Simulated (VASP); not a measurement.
Write the native input for VASP 6.6.1 that does the following.

- Task: single point
- Functional: PBE
- Dispersion: D3(BJ)
- Potentials or basis: VASP PAW PBE potentials, release 64 (Al, N)
- Cutoff: 520 eV
- k mesh: 9 × 9 × 1
- Occupations: gaussian, width 0.05 eV
- Spin: no spin polarisation
- Dipole correction: yes
- Further INCAR settings: ALGO = Normal; EDIFF = 1e-06; NBANDS = 16; NELMDL = -8

The structure of AlN lies in POSCAR:

```
AlN
1.0
    3.1210849907      0.0000000000      0.0000000000
   -1.5605424954      2.7029388893      0.0000000000
    0.0000000000      0.0000000000     17.5000000000
Al N
2 2
Direct
    0.3333333333      0.6666666667      0.2571428571
    1.1111111111     -0.1111111111      0.5600000000
    0.6666666667      0.3333333333      0.2571428571
    0.7777777778      0.2222222222      0.5600000000
```

This cell differs from its parent crystal: layers slid over each other.

One way to write it, as run:

INCAR

```
PREC = Accurate
ENCUT = 520
EDIFF = 1E-6
ISMEAR = 0
SIGMA = 0.05
LREAL = F
LASPH = T
NELM = 120
ALGO = Normal
ISIF = 2
LWAVE = F
LCHARG = F
LDIPOL = T
IDIPOL = 3
DIPOL = 0.5 0.5 0.409
GGA = PE
IVDW = 12
NBANDS = 16
GGA_COMPAT = F
NELMDL = -8
```

KPOINTS

```
regular mesh
0
Gamma
  9 9 1
```

Potentials or basis: VASP PAW PBE potentials, release 64 (Al, N).

The run is started by

```sh
$ cat potpaw_PBE.64/Al/POTCAR potpaw_PBE.64/N/POTCAR > POTCAR
$ mpirun -np 1 vasp_std > vasp.out
```

It gave:

```json
{
  "Largest force": "0.032 eV/Å",
  "Band gap on the k mesh": "2.60 eV (least direct gap 3.33 eV)",
  "Dispersion energy per atom": "-0.105 eV"
}
```

Caveat: the cell differs from its parent crystal (layers slid over each other).

It took 65 s on 1 thread of Intel Xeon 8481C, on a shared host, peak memory 0.28 GiB.
